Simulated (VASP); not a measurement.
# In2O3 (R-3c) in VASP: settings compared

In2O3 is run at these levels: r2SCAN, HSE06; tasks: single point.

Everything below comes from runs of VASP 6.6.1. Logs are shortened: lines on timing, memory, paths and dates and some standing lists are left out, and cuts for length are marked.

## Step 1: The cell of the first run

It takes space group R-3c (No. 167, trigonal). Conventional cell: a = 5.508 Å, b = 5.508 Å, c = 14.126 Å, α = 90.00°, β = 90.00°, γ = 120.00°. In (site symmetry 3) has 6 O at 2.11 to 2.24 Å within 2.8 Å. O (site symmetry 2) has 4 In at 2.11 to 2.24 Å and 4 O at 2.82 to 2.89 Å within 2.9 Å.

## Step 2: Single point, r2SCAN (uniaxial z strain -3.0%)

POSCAR reads:

```
In2O3
1.0
    2.7538210395      1.5899193184      4.7087099649
   -2.7538210395      1.5899193184      4.7087099649
    0.0000000000     -3.1798386370      4.7087099648
In O
4 6
Direct
    0.8589129546      0.8589129546      0.8589129546
    0.3589129546      0.3589129546      0.3589129546
    0.1410870454      0.1410870454      0.1410870454
    0.6410870454      0.6410870454      0.6410870454
    0.4541760042      0.0458239958      0.7500000000
    0.0458239958      0.7500000000      0.4541760042
    0.5458239958      0.9541760042      0.2500000000
    0.2500000000      0.5458239958      0.9541760042
    0.9541760042      0.2500000000      0.5458239958
    0.7500000000      0.4541760042      0.0458239958
```

INCAR.step1 reads:

```
SYSTEM = In2O3
PREC = Accurate ; ENCUT = 520
ISMEAR = 0 ; SIGMA = 0.01
LREAL = .False. ; LASPH = .True.
NELM = 60 ; NBANDS = 55
GGA = PE ; ALGO = Normal
EDIFF = 1E-4 ; LWAVE = .True.
LCHARG = .False.
```

INCAR.step2 reads:

```
SYSTEM = In2O3
PREC = Accurate ; ENCUT = 520
EDIFF = 1E-6 ; ISMEAR = 0
SIGMA = 0.01 ; LREAL = .False.
LASPH = .True. ; NELM = 60
ALGO = Normal ; ISIF = 2
LWAVE = .False. ; LCHARG = .False.
METAGGA = R2SCAN ; LMIXTAU = .True.
NBANDS = 55 ; ISTART = 1
```

KPOINTS reads:

```
regular mesh
0
Gamma
  6 6 6
  0 0 0
```

Potentials or basis: VASP PAW PBE potentials, release 64 (In_d, O).

The run is started by

```
cat potpaw_PBE.64/In_d/POTCAR potpaw_PBE.64/O/POTCAR > POTCAR
cp INCAR.step1 INCAR
mpirun -np 1 vasp_std > vasp.out
cp INCAR.step2 INCAR
mpirun -np 1 vasp_std > vasp.out
```

OUTCAR:

```text
SYSTEM = In2O3
   PREC = Accurate
   ENCUT = 520
   EDIFF = 1E-6
   ISMEAR = 0
   LREAL = .False.
   LASPH = .True.
   NELM = 60
   ISIF = 2
   METAGGA = R2SCAN
   ISTART = 1

 ion  position               nearest neighbor table
   1  0.859  0.859  0.859-   8 2.11   7 2.11   9 2.11   6 2.24   5 2.24  10 2.24   4 3.08   3 3.26
                             3 3.26   3 3.26   4 3.57   4 3.57   4 3.57   2 3.96   2 3.96   2 3.96
   2  0.359  0.359  0.359-   6 2.11   5 2.11  10 2.11   8 2.24   7 2.24   9 2.24   3 3.08   4 3.26
                             4 3.26   4 3.26   3 3.57   3 3.57   3 3.57   1 3.96   1 3.96   1 3.96
   3  0.141  0.141  0.141-  10 2.11   5 2.11   6 2.11   9 2.24   7 2.24   8 2.24   2 3.08   1 3.26
                             1 3.26   1 3.26   2 3.57   2 3.57   2 3.57   4 3.96   4 3.96   4 3.96
   4  0.641  0.641  0.641-   9 2.11   7 2.11   8 2.11  10 2.24   5 2.24   6 2.24   1 3.08   2 3.26
                             2 3.26   2 3.26   1 3.57   1 3.57   1 3.57   3 3.96   3 3.96   3 3.96
   5  0.454  0.046  0.750-   2 2.11   3 2.11   1 2.24   4 2.24
   6  0.046  0.750  0.454-   2 2.11   3 2.11   1 2.24   4 2.24
   7  0.546  0.954  0.250-   1 2.11   4 2.11   3 2.24   2 2.24
   8  0.250  0.546  0.954-   1 2.11   4 2.11   2 2.24   3 2.24
   9  0.954  0.250  0.546-   4 2.11   1 2.11   3 2.24   2 2.24
  10  0.750  0.454  0.046-   3 2.11   2 2.11   4 2.24   1 2.24

  LATTYP: Found a trigonal (rhomboedric) cell.
 ALAT       =     5.6818415404
 COS(alpha) =     0.5301889927

  Lattice vectors:

 A1 = (   2.7538210395,   1.5899193184,   4.7087099649)
 A2 = (  -2.7538210395,   1.5899193184,   4.7087099649)
 A3 = (   0.0000000000,  -3.1798386370,   4.7087099648)

Analysis of symmetry for initial positions (statically):
=====================================================================
 Subroutine PRICEL returns:
 Original cell was already a primitive cell.

 Routine SETGRP: Setting up the symmetry group for a
 trigonal (rhombohedral) supercell.

 Subroutine GETGRP returns: Found 12 space group operations
 (whereof  6 operations were pure point group operations)
 out of a pool of 12 trial point group operations.

The static configuration has the point symmetry S_6 .
 The point group associated with its full space group is D_3d.

Analysis of symmetry for dynamics (positions and initial velocities):
=====================================================================
 Subroutine PRICEL returns:
 Original cell was already a primitive cell.

 Routine SETGRP: Setting up the symmetry group for a
 trigonal (rhombohedral) supercell.

 Subroutine GETGRP returns: Found 12 space group operations
 (whereof  6 operations were pure point group operations)
 out of a pool of 12 trial point group operations.

The dynamic configuration has the point symmetry S_6 .
 The point group associated with its full space group is D_3d.

 Subroutine INISYM returns: Found 12 space group operations
 (whereof  6 operations are pure point group operations),
 and found     1 'primitive' translations

----------------------------------------------------------------------------------------

                                     Primitive cell

  volume of cell :     123.6984

  direct lattice vectors                    reciprocal lattice vectors
     2.753821040  1.589919318  4.708709965     0.181565902  0.104827122  0.070790797
    -2.753821040  1.589919318  4.708709965    -0.181565902  0.104827122  0.070790797
     0.000000000 -3.179838637  4.708709965     0.000000000 -0.209654244  0.070790797

  length of vectors
     5.681841540  5.681841540  5.681841540     0.221283165  0.221283165  0.221283165

  position of ions in fractional coordinates (direct lattice)
     0.858912955  0.858912955  0.858912955
     0.358912955  0.358912955  0.358912955
     0.141087045  0.141087045  0.141087045
     0.641087045  0.641087045  0.641087045
     0.454176004  0.045823996  0.750000000
     0.045823996  0.750000000  0.454176004
     0.545823996  0.954176004  0.250000000
     0.250000000  0.545823996  0.954176004
[... 50 lines left out ...]
  Fermi-wavevector in a.u.,A,eV,Ry     =   1.461440  2.761722 29.059426  2.135808
  Thomas-Fermi vector in A             =   2.577772
   LORBIT       =      0    0 simple, 1 ext, 2 COOP (PROOUT), +10 PAW based schemes
   METAGGA = R2SCAN    functional components
   LHFCALC =     F    Hartree Fock is set to
   AEXX    =    0.0000 exact exchange contribution
   IVDW    =     0    specifies the selected vdW correction
   LEPSILON=     F    determine dielectric tensor
   LRPA    =     F    only Hartree local field effects (RPA)
 non-spin polarized calculation
 Gauss-broadening in eV      SIGMA  =   0.01
  energy-cutoff  :      520.00
  volume of cell :      123.70
 maximum number of plane-waves:      3351
   NGX = 21   NGY = 21   NGZ = 21

 number of electron      88.0000004 magnetization

 Free energy of the ion-electron system (eV)
  ---------------------------------------------------
  ext. energy  EPLUGINS =         0.00000000
  ---------------------------------------------------
  free energy    TOTEN  =      -144.35030712 eV

  energy without entropy =     -144.35030712  energy(sigma->0) =     -144.35030712

 E-fermi :   5.5620     XC(G=0): -12.0630

 val. band max:        5.5139530408   @ k =   0.3333   0.0000  -0.0000
 cond. band min:       7.4567526624   @ k =   0.0000   0.0000   0.0000
 fundamental gap:      1.9427996216
 Fermi energy:         5.5620326345

 k-point     1 :       0.0000    0.0000    0.0000
  band No.  band energies     occupation
      1     -13.1874      2.00000
      2     -12.2590      2.00000
      3     -12.2590      2.00000
      4     -12.0736      2.00000
      5     -12.0736      2.00000
      6     -11.9288      2.00000
[... 47 lines left out ...]
     54      16.2999      0.00000
     55      17.1377      0.00000

 k-point     2 :       0.1667    0.0000    0.0000
  band No.  band energies     occupation
      1     -13.1101      2.00000
      2     -12.2519      2.00000
      3     -12.2423      2.00000
      4     -12.1395      2.00000
      5     -12.0880      2.00000
      6     -11.9605      2.00000
[... 1268 lines left out ...]
 k-point    24 :      -0.3333    0.5000    0.1667
  band No.  band energies     occupation
      1     -12.6549      2.00000
      2     -12.4973      2.00000
      3     -12.2702      2.00000
      4     -12.2088      2.00000
      5     -12.1147      2.00000
      6     -12.0326      2.00000
[... 47 lines left out ...]
     54      16.9344      0.00000
     55      17.6857      0.00000

 [... further k-points ...]
[... 5 lines left out ...]
  --------------------------------------------------------------------------------------
  -------------------------------------------------------------------------------------
  Total        3.9655975      3.9655975      6.2220111      0.0000000     -0.0000000      0.0000000
  in kB       51.3635722     51.3635722     80.5892981      0.0000000     -0.0000000      0.0000000
  external PRESSURE =      61.1054808 kB  Pullay stress =       0.0000000 kB

 VOLUME and BASIS-vectors are now :
 -----------------------------------------------------------------------------
  energy-cutoff  :      520.00
  volume of cell :      123.70
      direct lattice vectors                 reciprocal lattice vectors
     2.753821040  1.589919318  4.708709965     0.181565902  0.104827122  0.070790797
    -2.753821040  1.589919318  4.708709965    -0.181565902  0.104827122  0.070790797
     0.000000000 -3.179838637  4.708709965     0.000000000 -0.209654244  0.070790797

 POSITION                                       TOTAL-FORCE (eV/Angst)
 -----------------------------------------------------------------------------------
      0.00000     -0.00000     12.13312        -0.000000     -0.000000      0.027920
      0.00000     -0.00000      5.07005        -0.000000     -0.000000      0.027920
      0.00000     -0.00000      1.99301        -0.000000      0.000000     -0.027920
      0.00000     -0.00000      9.05608        -0.000000      0.000000     -0.027920
      1.12453     -1.58992      5.88589        -0.007773     -0.000000      0.000000
     -1.93917     -0.17891      5.88589         0.003887      0.006732      0.000000
     -1.12453      1.58992      8.24024         0.007773     -0.000000     -0.000000
     -0.81465     -1.76883      8.24024        -0.003887      0.006732      0.000000
      1.93917      0.17891      8.24024        -0.003887     -0.006732     -0.000000
      0.81465      1.76883      5.88589         0.003887     -0.006732     -0.000000
 -----------------------------------------------------------------------------------
    total drift:                               -0.000000     -0.000000      0.000000

  FREE ENERGIE OF THE ION-ELECTRON SYSTEM (eV)
  ---------------------------------------------------
  free  energy   TOTEN  =      -144.3503071237 eV

  energy  without entropy=     -144.3503071237  energy(sigma->0) =     -144.35030712
```

Run time: 11 min. Hardware: 1 thread of Intel Xeon 6975P-C (Granite Rapids), shared host; peak memory 0.37 GiB.

Results:

* Free energy: -144.3503 eV
* Pressure: 6.1 GPa
* Largest force: 0.028 eV/Å
* Band gap on the k mesh: 1.94 eV (least direct gap 2.01 eV)

Forces in eV/Å, atoms in the order of the input:
```
In   0.000  0.000  0.028
In   0.000  0.000  0.028
In   0.000  0.000 -0.028
In   0.000  0.000 -0.028
O   -0.008  0.000  0.000
O    0.004  0.007  0.000
O    0.008  0.000  0.000
O   -0.004  0.007  0.000
O   -0.004 -0.007  0.000
O    0.004 -0.007  0.000
```

Levels at points of the mesh, in eV from the valence-band top:
```tsv
k point	band 40	band 41	band 42	band 43	band 44	band 45	band 46	band 47	band 48	band 49
(0.00, 0.00, 0.00)	-0.40	-0.27	-0.27	-0.07	-0.07	1.94	6.21	7.24	7.80	10.19
(0.50, 0.00, 0.00)	-1.01	-0.68	-0.68	-0.06	-0.06	5.66	5.66	6.74	6.74	9.16
(0.50, 0.50, 0.00)	-0.94	-0.62	-0.31	-0.07	-0.04	6.05	6.16	7.09	7.34	8.22
(0.50, 0.50, 0.50)	-1.13	-0.24	-0.24	-0.24	-0.24	5.09	5.09	8.08	8.08	9.03
```

Caveat: the cell differs from its parent crystal (uniaxial z strain -3.0%); the cell stands under pressure; the PAW data sets were made with another functional, which shifts forces and pressure a little; spin-orbit coupling is left out, which moves the levels of the heavy elements. A k mesh can miss the band edges.

## Step 3: Single point, r2SCAN (uniaxial z strain -2.0%)

POSCAR reads:

```
In2O3
1.0
    2.7538210395      1.5899193184      4.7572533666
   -2.7538210395      1.5899193184      4.7572533666
    0.0000000000     -3.1798386370      4.7572533665
In O
4 6
Direct
    0.8582639034      0.8582639034      0.8582639034
    0.3582639034      0.3582639034      0.3582639034
    0.1417360966      0.1417360966      0.1417360966
    0.6417360966      0.6417360966      0.6417360966
    0.4539076907      0.0460923093      0.7500000000
    0.0460923093      0.7500000000      0.4539076907
    0.5460923093      0.9539076907      0.2500000000
    0.2500000000      0.5460923093      0.9539076907
    0.9539076907      0.2500000000      0.5460923093
    0.7500000000      0.4539076907      0.0460923093
```

INCAR.step1 reads:

```
PREC     = Accurate       # precision mode
ENCUT    = 520            # plane-wave cutoff, eV
ISMEAR   = 0              # smearing method
SIGMA    = 0.01           # smearing width, eV
LREAL    = F              # projectors in reciprocal space
LASPH    = T              # aspherical terms in the spheres
NELM     = 100            # most SCF steps
NBANDS   = 55             # bands
GGA      = PE             # functional
ALGO     = Normal         # electronic algorithm
EDIFF    = 1E-4           # SCF threshold, eV
LWAVE    = T              # write WAVECAR
LCHARG   = F              # write CHGCAR
```

INCAR.step2 reads:

```
PREC     = Accurate       # precision mode
ENCUT    = 520            # plane-wave cutoff, eV
EDIFF    = 1E-6           # SCF threshold, eV
ISMEAR   = 0              # smearing method
SIGMA    = 0.01           # smearing width, eV
LREAL    = F              # projectors in reciprocal space
LASPH    = T              # aspherical terms in the spheres
NELM     = 100            # most SCF steps
ALGO     = Normal         # electronic algorithm
ISIF     = 2              # what is computed and relaxed
LWAVE    = F              # write WAVECAR
LCHARG   = T              # write CHGCAR
METAGGA  = R2SCAN         # meta-GGA
LMIXTAU  = T            
LELF     = T              # ELF
LVHAR    = T            
NBANDS   = 55             # bands
ISTART   = 1
```

KPOINTS reads:

```
Automatic mesh
0
Gamma
  6 6 6
```

Potentials or basis: VASP PAW PBE potentials, release 64 (In_d, O).

The run is started by

```
cat potpaw_PBE.64/In_d/POTCAR potpaw_PBE.64/O/POTCAR > POTCAR
cp INCAR.step1 INCAR
mpirun -np 1 vasp_std > vasp.out
cp INCAR.step2 INCAR
mpirun -np 1 vasp_std > vasp.out
```

Run time: 13 min. Hardware: 1 thread of Intel Xeon 6975P-C (Granite Rapids), shared host; peak memory 0.44 GiB.

The run converged. Its results:

| Quantity | Value |
| --- | --- |
| Free energy | -144.4059 eV |
| Pressure | 4.4 GPa |
| Largest force | 0.026 eV/Å |
| Band gap on the k mesh | 1.90 eV (least direct gap 1.96 eV) |

Forces in eV/Å, atoms in the order of the input:
```
In   0.000  0.000  0.026
In   0.000  0.000  0.026
In   0.000  0.000 -0.026
In   0.000  0.000 -0.026
O   -0.007  0.000  0.000
O    0.003  0.006  0.000
O    0.007  0.000  0.000
O   -0.003  0.006  0.000
O   -0.003 -0.006  0.000
O    0.003 -0.006  0.000
```

Stress tensor (GPa, compression positive):
```
3.74 0.00 0.00
0.00 3.74 0.00
0.00 0.00 5.67
```

Levels at points of the mesh, in eV from the valence-band top:
```
           k point  band 41  band 42  band 43  band 44  band 45  band 46  band 47  band 48
(0.00, 0.00, 0.00)    -0.27    -0.27    -0.06    -0.06     1.90     6.20     7.15     7.85
(0.50, 0.00, 0.00)    -0.69    -0.69    -0.06    -0.06     5.62     5.62     6.68     6.68
(0.50, 0.50, 0.00)    -0.60    -0.31    -0.07    -0.04     5.96     6.15     7.13     7.27
(0.50, 0.50, 0.50)    -0.22    -0.22    -0.22    -0.22     5.05     5.05     8.02     8.02
```

Caveat: the cell differs from its parent crystal (uniaxial z strain -2.0%); the cell stands under pressure; the PAW data sets were made with another functional, which shifts forces and pressure a little; spin-orbit coupling is left out, which moves the levels of the heavy elements. A k mesh can miss the band edges.

## Step 4: Single point, HSE06 (uniaxial z strain +2.0%)

POSCAR reads:

```
In2O3
1.0
    2.7538210395      1.5899193185      4.9514269733
   -2.7538210395      1.5899193185      4.9514269733
    0.0000000000     -3.1798386370      4.9514269733
In O
4 6
Direct
    0.8559346761      0.8559346761      0.8559346761
    0.3559346761      0.3559346761      0.3559346761
    0.1440653239      0.1440653239      0.1440653239
    0.6440653239      0.6440653239      0.6440653239
    0.4529075648      0.0470924352      0.7500000000
    0.0470924352      0.7500000000      0.4529075648
    0.5470924352      0.9529075648      0.2500000000
    0.2500000000      0.5470924352      0.9529075648
    0.9529075648      0.2500000000      0.5470924352
    0.7500000000      0.4529075648      0.0470924352
```

INCAR.step1 reads:

```
ALGO = Normal
EDIFF = 1E-5
ENCUT = 520
GGA = PE
ISIF = 2
ISMEAR = 0
KPAR = 8
LASPH = T
LREAL = F
LWAVE = T
NBANDS = 55
NELM = 100
PREC = Accurate
SIGMA = 0.01
```

INCAR.step2 reads:

```
ALGO = Normal
EDIFF = 1E-6
ENCUT = 520
GGA = PE
HFSCREEN = 0.2079
ISIF = 2
ISMEAR = 0
ISTART = 1
KPAR = 8
LASPH = T
LCHARG = T
LHFCALC = T
LREAL = F
LVHAR = T
LWAVE = F
NBANDS = 55
NELM = 100
PREC = Accurate
PRECFOCK = Fast
SIGMA = 0.01
```

KPOINTS reads:

```
k-points
0
Gamma
  4 4 4
```

The run is started by

```
cat potpaw_PBE.64/In_d/POTCAR potpaw_PBE.64/O/POTCAR > POTCAR
cp INCAR.step1 INCAR
mpirun -np 8 vasp_std > vasp.out
cp INCAR.step2 INCAR
mpirun -np 8 vasp_std > vasp.out
```

It took 53 min on 8 MPI ranks of Intel Xeon Platinum 8488C (Sapphire Rapids), shared host; peak memory 0.52 GiB.

It converged, with:

```yaml
Free_energy: -69.9774 eV
Pressure: -3.4 GPa
Largest_force: 0.025 eV/Å
Band_gap_on_the_k_mesh: 2.59 eV
```

Forces in eV/Å, atoms in the order of the input:
```
In   0.000  0.000 -0.009
In   0.000  0.000 -0.009
In   0.000  0.000  0.009
In   0.000  0.000  0.009
O   -0.025  0.000  0.000
O    0.012  0.021  0.000
O    0.025  0.000  0.000
O   -0.012  0.021  0.000
O   -0.012 -0.021  0.000
O    0.012 -0.021  0.000
```

Stress tensor (GPa, compression positive):
```
-2.74  0.00  0.00
 0.00 -2.74  0.00
 0.00  0.00 -4.64
```

Levels at points of the mesh, in eV from the valence-band top:
```tsv
k point	band 40	band 41	band 42	band 43	band 44	band 45	band 46	band 47	band 48	band 49
(0.00, 0.00, 0.00)	-0.50	-0.26	-0.26	0.00	0.00	2.59	7.17	7.86	9.17	10.62
(0.50, 0.00, 0.00)	-0.95	-0.75	-0.75	-0.10	-0.10	6.44	6.44	7.47	7.47	10.14
(0.50, 0.50, 0.00)	-0.84	-0.58	-0.33	-0.08	-0.06	6.65	7.10	8.13	8.32	8.87
(0.50, 0.50, 0.50)	-1.16	-0.17	-0.17	-0.17	-0.17	5.83	5.83	8.90	8.90	10.06
```

Caveat: the cell differs from its parent crystal (uniaxial z strain +2.0%); the cell stands under tension; the PAW data sets were made with another functional, which shifts forces and pressure a little; spin-orbit coupling is left out, which moves the levels of the heavy elements.

## Step 5: The runs side by side

| level | cell | k mesh | grid for exact exchange (PRECFOCK) | share of exact exchange | screening parameter | gap on the mesh (eV) | pressure (GPa) | largest force (eV/Å) |
| --- | --- | --- | --- | --- | --- | --- | --- | --- |
| r2SCAN | a = 5.682 Å, angles 58.0°, 10 atoms, uniaxial z strain -3.0% | 6 × 6 × 6 | - | - | - | 1.94 | 6.1 | 0.03 |
| r2SCAN | a = 5.722 Å, angles 57.5°, 10 atoms, uniaxial z strain -2.0% | 6 × 6 × 6 | - | - | - | 1.90 | 4.4 | 0.03 |
| HSE06 | a = 5.885 Å, angles 55.8°, 10 atoms, uniaxial z strain +2.0% | 4 × 4 × 4 | Fast | 0.25 | 0.2079 1/Å | 2.59 | -3.4 | 0.02 |

Alike in all rows: task single point; potentials or basis VASP PAW PBE potentials, release 64 (In_d, O); no spin polarisation; cutoff (eV) 520; smearing gaussian 0.01 eV.

Caveats: the PAW data sets were made with another functional, which shifts forces and pressure a little; spin-orbit coupling is left out, which moves the levels of the heavy elements; the cell stands under pressure (at least some runs); the cell stands under tension (at least some runs).

Total energies depend on the potentials used, so only differences within one code and one set of settings carry meaning.
